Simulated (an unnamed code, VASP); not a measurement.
# Hf3TiN3 in VASP and in the unnamed code

Contents of INCAR:

```
  PREC = Accurate
  ENCUT = 600
  EDIFF = 1E-7
  ISMEAR = 0
  SIGMA = 0.1
  LREAL = F
  LASPH = T
  NELM = 120
  ALGO = Normal
  ISIF = 3
  LWAVE = F
  LCHARG = F
  GGA = PE
  IBRION = 2
  NSW = 100
  EDIFFG = -0.01
  GGA_COMPAT = F
  NELMIN = 4
```

File KPOINTS:

```
Automatic mesh
0
Gamma
  8 8 8
```

POSCAR

```
Hf3TiN3
1.0
    4.4739159069      0.0000000000      0.0000000000
    0.0000000000      4.4739159069      0.0000000000
    0.0000000000      0.0000000000      4.4739159069
Hf Ti N
3 1 3
Direct
    0.0000000000      0.5000000000      0.5000000000
    0.5000000000      0.0000000000      0.5000000000
    0.5000000000      0.5000000000      0.0000000000
    0.0000000000      0.0000000000      0.0000000000
    0.5000000000      0.0000000000      0.0000000000
    0.0000000000      0.5000000000      0.0000000000
    0.0000000000      0.0000000000      0.5000000000
```

Input for the unnamed code:

```yaml
crystal:
  lattice:
    - [4.4739159069, 0.0, 0.0]
    - [0.0, 4.4739159069, 0.0]
    - [0.0, 0.0, 4.4739159069]
  atoms:
    - { symbol: Hf, position: [0.0, 0.5, 0.5] }
    - { symbol: Hf, position: [0.5, 0.0, 0.5] }
    - { symbol: Hf, position: [0.5, 0.5, 0.0] }
    - { symbol: Ti, position: [0.0, 0.0, 0.0] }
    - { symbol: "N", position: [0.5, 0.0, 0.0] }
    - { symbol: "N", position: [0.0, 0.5, 0.0] }
    - { symbol: "N", position: [0.0, 0.0, 0.5] }
basis:
  ecutwfc: 420
kpoints:
  mp_grid: { grid: [8, 8, 8] }
hamiltonian:
  xc: pbe
scf:
  occupations: { method: gaussian, width: 0.1 }
output:
  forces: true
  stress: true
  eigenvalues: true
relax:
  adjacent_minimum: "off"
  f_tol: 0.01
  max_steps: 80
  cell: { stress_tol: 0.05 }
```

Alike in both runs: task relaxation of cell and atoms; functional PBE; k mesh 8 × 8 × 8; occupations gaussian, width 0.1 eV; no spin polarisation.

|  | VASP | unnamed code |
| --- | --- | --- |
| version | VASP 6.6.1 | unnamed code |
| potentials or method | VASP PAW PBE potentials, release 64 (Hf_pv, Ti_sv, N) | scalar-relativistic, plane waves, PAW |
| plane-wave cutoff (eV) | 600 | 420 |
| valence electrons in the cell | 57 | 105 |

```csv
,VASP,unnamed code,unnamed code less VASP
"gap on the k mesh at the Fermi level, each at its own relaxed structure (eV)",none,none,-
relaxed volume (Å³/atom),12.72,12.79,+0.070
relaxed length of the cell vector where the two differ most in proportion (Å),4.465,4.473,+0.0082
```

A gap of «none» marks a metal or a gap that the smearing closes. VASP's potentials hold 57 valence electrons a cell and the unnamed code's 105, so a difference there can come from the potentials and not from the codes.

Neither program's run includes spin-orbit coupling.

Time and hardware:

|  | VASP | unnamed code |
| --- | --- | --- |
| wall time | not given | 54 s |
| run on | 1 core | 1 thread |
| processor | virtual AMD Turin | Arm Neoverse V2 |
| launch command | `mpirun -np 1 vasp_std > vasp.out` | `dft run input.yaml --threads 1 --pin off --max-ram 2560MiB --backend cpu --events-out ev --progress --plain --runs-dir out` |

Each time is that of a single run on a host shared with other jobs, which can slow it. The unnamed code's time covers its whole relaxation, of 4 steps. The unnamed code was a development build.
